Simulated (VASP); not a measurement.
# Mg3Ti (P1) in VASP: single point with PBE

Aim: the single point of Mg3Ti with PBE.

All numbers are computed with VASP 6.6.1; they aren't measurements. Logs are shortened: lines on timing, memory, paths and dates and some standing lists are left out, and cuts for length are marked.

## 1. The cell of the first run

The typed cell holds 4 atoms: a = 5.371 Å, b = 5.371 Å, c = 5.371 Å, α = 131.62°, β = 131.62°, γ = 70.83°.

## 2. Single point, PBE (atoms moved at random)

Contents of INCAR:

```
PREC     = Accurate       # precision mode
ENCUT    = 520            # plane-wave cutoff, eV
EDIFF    = 1E-6           # SCF threshold, eV
ISMEAR   = -1             # smearing method
SIGMA    = 0.05           # smearing width, eV
LREAL    = False          # projectors in reciprocal space
LASPH    = True           # aspherical terms in the spheres
NELM     = 100            # most SCF steps
ALGO     = Fast           # electronic algorithm
ISIF     = 2              # what is computed and relaxed
LWAVE    = False          # write WAVECAR
LCHARG   = False          # write CHGCAR
GGA      = PE             # functional
NBANDS   = 17             # bands
```

Contents of KPOINTS:

```
regular mesh
0
Gamma
  9 9 9
```

Contents of POSCAR:

```
Mg3Ti
1.0
   -2.2009700000      2.2009700000      4.3775730000
    2.2009700000     -2.2009700000      4.3775730000
    2.2009700000      2.2009700000     -4.3775730000
Ti Mg
1 3
Direct
    0.0093650000      0.0117830000      0.0094020000
    0.7375710000      0.2369740000      0.4819650000
    0.2557160000      0.7627650000      0.5195260000
    0.4872870000      0.4980430000     -0.0051030000
```

Potentials or basis: VASP PAW PBE potentials, release 64 (Ti_sv, Mg).

On the command line:

```bash
$ cat potpaw_PBE.64/Ti_sv/POTCAR potpaw_PBE.64/Mg/POTCAR > POTCAR
$ mpirun -np 1 vasp_std > vasp.out
```

OUTCAR:

```text
PREC = Accurate
   ENCUT = 520
   EDIFF = 1E-6
   ISMEAR = -1
   LREAL = False
   LASPH = True
   NELM = 100
   ISIF = 2
   GGA = PE

 ion  position               nearest neighbor table
   1  0.009  0.012  0.009-   2 3.01   3 3.04   4 3.07   2 3.09   3 3.09   4 3.09   2 3.12   3 3.14
                             4 3.14   3 3.15   4 3.16   2 3.21
   2  0.738  0.237  0.482-   3 3.00   1 3.01   4 3.07   1 3.09   3 3.09   4 3.10   4 3.10   1 3.12
                             3 3.14   4 3.15   1 3.21   3 3.23
   3  0.256  0.763  0.520-   2 3.00   1 3.04   4 3.05   4 3.09   1 3.09   2 3.09   4 3.11   1 3.14
                             2 3.14   1 3.15   4 3.17   2 3.23
   4  0.487  0.498  0.995-   3 3.05   1 3.07   2 3.07   3 3.09   1 3.09   2 3.10   2 3.10   3 3.11
                             1 3.14   2 3.15   1 3.16   3 3.17

  LATTYP: Found a body centered tetragonal cell.
 ALAT       =     4.4019400000
 C/A-ratio  =     1.9889289722

  Lattice vectors:

 A1 = (  -2.2009700000,   2.2009700000,   4.3775730000)
 A2 = (   2.2009700000,  -2.2009700000,   4.3775730000)
 A3 = (   2.2009700000,   2.2009700000,  -4.3775730000)

Analysis of symmetry for initial positions (statically):
=====================================================================
 Subroutine PRICEL returns:
 Original cell was already a primitive cell.

 Routine SETGRP: Setting up the symmetry group for a
 body centered tetragonal supercell.

 Subroutine GETGRP returns: Found  1 space group operations
 (whereof  1 operations were pure point group operations)
 out of a pool of 16 trial point group operations.

The static configuration has the point symmetry C_1 .

Analysis of symmetry for dynamics (positions and initial velocities):
=====================================================================
 Subroutine PRICEL returns:
 Original cell was already a primitive cell.

 Routine SETGRP: Setting up the symmetry group for a
 body centered tetragonal supercell.

 Subroutine GETGRP returns: Found  1 space group operations
 (whereof  1 operations were pure point group operations)
 out of a pool of 16 trial point group operations.

The dynamic configuration has the point symmetry C_1 .

 Subroutine INISYM returns: Found  1 space group operations
 (whereof  1 operations are pure point group operations),
 and found     1 'primitive' translations

----------------------------------------------------------------------------------------
[... 98 lines left out ...]
   LREAL  =      F    real-space projection
   EDIFFG = 0.1E-04   stopping-criterion for IOM
   NSW    =      0    number of steps for IOM
   IBRION =     -1    ionic relax: 0-MD 1-quasi-New 2-CG
   NFREE  =      0    steps in history (QN), initial steepest desc. (CG)
   ISIF   =      2    stress and relaxation
   ISYM   =      2    0-nonsym 1-usesym 2-fastsym
   POTIM  = 0.5000    time-step for ionic-motion
   TEBEG  =    0.0;   TEEND  =   0.0 temperature during run
   PSTRESS=    0.0 pullay stress
   NELECT =      18.0000    total number of electrons
   NUPDOWN=      -1.0000    fix difference up-down
   EMIN   =  10.00;   EMAX   =-10.00  energy-range for DOS
   EFERMI =   0.00;   METHOD = LEGACY
   ISMEAR =    -1;   SIGMA  =   0.05  broadening in eV -4-tet -1-fermi 0-gaus
   EFERMI_NEDOS =   21; number of points for ismear=-14 and -15
   IALGO  =     68    algorithm
   IMIX   =      4    mixing-type and parameters
     AMIX     =   0.40;   BMIX     =  1.00
     AMIX_MAG =   1.60;   BMIX_MAG =  1.00
  volume/ion in A,a.u.               =      21.21       143.11
  Fermi-wavevector in a.u.,A,eV,Ry     =   0.976469  1.845259 12.973042  0.953492
  Thomas-Fermi vector in A             =   2.107090
   LORBIT       =      0    0 simple, 1 ext, 2 COOP (PROOUT), +10 PAW based schemes
   GGA     = PE    functional components
   LHFCALC =     F    Hartree Fock is set to
   AEXX    =    0.0000 exact exchange contribution
   IVDW    =     0    specifies the selected vdW correction
   LEPSILON=     F    determine dielectric tensor
   LRPA    =     F    only Hartree local field effects (RPA)
 non-spin polarized calculation
 RMM-DIIS sequential band-by-band and
  energy-cutoff  :      520.00
  volume of cell :       84.82
 maximum number of plane-waves:      2308
   NGX = 19   NGY = 19   NGZ = 19

 number of electron      18.0000001 magnetization

 Free energy of the ion-electron system (eV)
  ---------------------------------------------------
  ext. energy  EPLUGINS =         0.00000000
  ---------------------------------------------------
  free energy    TOTEN  =       -11.37090992 eV

  energy without entropy =      -11.32720403  energy(sigma->0) =      -11.34905698

 E-fermi :   3.6125     XC(G=0):  -9.1973

 val. band max:        3.6121347563   @ k =  -0.3333  -0.2222   0.4444
 cond. band min:       3.6141043580   @ k =  -0.2222   0.3333  -0.3333
 fundamental gap:      0.0019696017
 Fermi energy:         3.6125215905

 k-point     1 :       0.0000    0.0000    0.0000
  band No.  band energies     occupation
      1     -53.5647      2.00000
      2     -29.8559      2.00000
      3     -29.8015      2.00000
      4     -29.7949      2.00000
      5      -3.0144      2.00000
      6       3.0205      1.99999
[... 457 lines left out ...]
      4     -29.7957      2.00000
      5      -2.3008      2.00000
      6       1.8951      2.00000
[... 9 lines left out ...]
     16       8.0975      0.00000
     17       9.0710      0.00000

 [... further k-points ...]

------------------------ aborting loop because EDIFF is reached ----------------------------------------

  FORCE on cell =-STRESS in cart. coord.  units (eV):
  Direction    XX          YY          ZZ          XY          YZ          ZX
  --------------------------------------------------------------------------------------
  -------------------------------------------------------------------------------------
  Total       -0.0674292     -0.0550282     -0.5800241      0.0549962      0.0525910     -0.0409243
  in kB       -1.2736111     -1.0393804    -10.9555705      1.0387757      0.9933448     -0.7729842
  external PRESSURE =      -4.4228540 kB  Pullay stress =       0.0000000 kB

 VOLUME and BASIS-vectors are now :
 -----------------------------------------------------------------------------
  energy-cutoff  :      520.00
  volume of cell :       84.82
      direct lattice vectors                 reciprocal lattice vectors
    -2.200970000  2.200970000  4.377573000     0.000000000  0.227172565  0.114218541
     2.200970000 -2.200970000  4.377573000     0.227172565  0.000000000  0.114218541
     2.200970000  2.200970000 -4.377573000     0.227172565  0.227172565  0.000000000

 POSITION                                       TOTAL-FORCE (eV/Angst)
 -----------------------------------------------------------------------------------
      0.02602      0.01537      0.05142        -0.048474     -0.157326     -0.239474
     -0.04101      2.16259      2.15630         0.262651      0.182602      0.133889
      2.25946      0.02746      2.18421        -0.237905     -0.163316      0.033102
      2.21341      2.16606     -0.04188         0.023728      0.138040      0.072483
 -----------------------------------------------------------------------------------
    total drift:                                0.000017      0.000042      0.000155

  FREE ENERGIE OF THE ION-ELECTRON SYSTEM (eV)
  ---------------------------------------------------
  free  energy   TOTEN  =       -11.3709099221 eV

  energy  without entropy=      -11.3272040304  energy(sigma->0) =      -11.34905698
```

stdout:

```text
POSCAR found type information on POSCAR TiMg
 POSCAR found :  2 types and       4 ions
 scaLAPACK will be used
 LDA part: xc-table for (Slater+PW92), standard interpolation
 POSCAR, INCAR and KPOINTS ok, starting setup
 FFT: planning ... GRIDC
 FFT: planning ... GRID_SOFT
 FFT: planning ... GRID
 WAVECAR not read
 entering main loop
WARNING in EDDRMM: call to ZHEGV failed, returncode =   8  4     12
WARNING in EDDRMM: call to ZHEGV failed, returncode =   6  3     12
WARNING in EDDRMM: call to ZHEGV failed, returncode =   6  3     13
WARNING in EDDRMM: call to ZHEGV failed, returncode =   6  3      5
WARNING in EDDRMM: call to ZHEGV failed, returncode =   8  4      5
WARNING in EDDRMM: call to ZHEGV failed, returncode =   6  3      5
WARNING in EDDRMM: call to ZHEGV failed, returncode =   6  3      5
WARNING in EDDRMM: call to ZHEGV failed, returncode =   6  3      5
WARNING in EDDRMM: call to ZHEGV failed, returncode =   6  3      5
WARNING in EDDRMM: call to ZHEGV failed, returncode =   6  3     14
WARNING in EDDRMM: call to ZHEGV failed, returncode =   6  3      7
```

Run time: 38 min. Hardware: 1 thread of Intel Xeon Platinum 8259CL at 2.50GHz (Skylake/Cascade Lake), shared host; peak memory 0.67 GiB.

What came out:

```
Free energy            : -11.3709 eV
Pressure               : -0.4 GPa
Largest force          : 0.347 eV/Å
Band gap on the k mesh : zero (bands 9 and 10 overlap by 1.09 eV)
```

Forces on the atoms (eV/Å):
```
Ti  -0.048 -0.157 -0.239
Mg   0.263  0.183  0.134
Mg  -0.238 -0.163  0.033
Mg   0.024  0.138  0.072
```

Stress tensor (GPa, compression positive):
```
-0.13  0.10 -0.08
 0.10 -0.10  0.10
-0.08  0.10 -1.10
```

Caveat: the cell differs from its parent crystal (atoms moved at random).
